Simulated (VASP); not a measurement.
Crystal: WS2.

```
W S
1.0
     3.18000    0.00000    0.00000
    -1.59000    2.75396    0.00000
     0.00000    0.00000   12.50000
W S
2 4
Direct
  0.66667 0.33333 0.75000
  0.33333 0.66667 0.25000
  0.66667 0.33333 0.37500
  0.33333 0.66667 0.87500
  0.66667 0.33333 0.12500
  0.33333 0.66667 0.62500
```

| Property | Result |
| --- | --- |
| Program | VASP 6.6.1 |
| Task | relaxation of cell and atoms |
| Functional | LDA |
| Potentials or basis | VASP PAW LDA potentials, release 64 (W_sv, S) |
| Cutoff | 600 eV |
| k mesh | 10 × 10 × 3 |
| Occupations | fermi-dirac, width 0.05 eV |
| Spin | no spin polarisation |

At the start: pressure -5.2 GPa; volume 18.24 Å³/atom.

How do energy, volume and symmetry change on relaxing?

Over 16 steps the energy falls by 12.6 meV/atom and the volume is 17.19 Å³/atom (-5.8 %); space group P6_3/mmc (No. 194, to 0.1 Å) before and after.

The path:
```csv
step,energy change (eV),largest force (eV/Å),pressure (GPa),volume (Å³)
1,0.0000,0.3135,-5.24,109.47
2,0.2000,1.6105,12.81,100.28
3,-0.0568,0.2461,-0.20,106.42
4,-0.0569,0.2576,-0.10,106.36
5,-0.0666,0.0311,-0.11,105.62
6,-0.0667,0.0557,-0.09,105.70
7,-0.0678,0.0512,-0.11,105.53
8,-0.0708,0.0378,-0.15,105.02
9,-0.0746,0.0116,-0.17,104.00
10,-0.0717,0.0420,-0.06,101.96
11,-0.0754,0.0073,-0.12,103.44
12,-0.0755,0.0019,-0.12,103.26
13,-0.0740,0.0489,0.85,102.50
14,-0.0755,0.0102,0.04,103.13
15,-0.0752,0.0569,-0.23,103.16
16,-0.0755,0.0017,-0.01,103.13
```

Final structure:
```xyz
6
Lattice="3.1298 0.0000 0.0000 -1.5649 2.7105 0.0000 0.0000 0.0000 12.1571" Properties=species:S:1:pos:R:3 pbc="T T T"
W     1.5649    0.9035    9.1178
W     0.0000    1.8070    3.0393
S     1.5649    0.9035    4.6025
S     0.0000    1.8070   10.6811
S     1.5649    0.9035    1.4761
S     0.0000    1.8070    7.5546
```

Cost: the LDA cell relaxation behind this (6 atoms in its input) took 30 min (wall time) on one MPI rank of Intel Xeon 8259CL. Launch command: `mpirun -np 1 vasp_std > vasp.out`. The host was shared with other jobs, which can slow a run.
